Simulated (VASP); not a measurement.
V, 2 atoms in the cell. Symmetry: Im-3m, No. 229, cubic system. Conventional cell: a = 3.024 Å, b = 3.024 Å, c = 3.024 Å, α = 90.00°, β = 90.00°, γ = 90.00°. Within 3.5 Å of V (site symmetry m-3m) lie 14 V at 2.62 to 3.02 Å. 

```yaml
Program: VASP 6.6.1
Task: single point
Functional: PBE
Potentials_or_basis: VASP PAW PBE potentials, release 64 (V_sv)
Cutoff: 500 eV
k_mesh: 10 × 10 × 10
Occupations: fermi-dirac, width 0.1 eV
Spin: collinear spin, antiferromagnetic start
Starting_moments: "[2.0, -2.0] μB"
Hubbard_terms: V d U = 4.3 eV
Dipole_correction: no
Further_INCAR_settings: ALGO = Normal; EDIFF = 1e-06; NBANDS = 24
```

Potentials or basis: VASP PAW PBE potentials, release 64 (V_sv).

Run with:

```bash
$ cat potpaw_PBE.64/V_sv/POTCAR > POTCAR
$ mpirun -np 1 vasp_std > vasp.out
```

Hardware: 1 thread of Intel Xeon 8259CL, with other jobs on the host.

Q: Estimate the wall time of this run.

A: Wall time 2.4 min on 1 thread of Intel Xeon 8259CL, on a shared host, peak memory 0.18 GiB. Counts: scf iterations 24, k points 56.
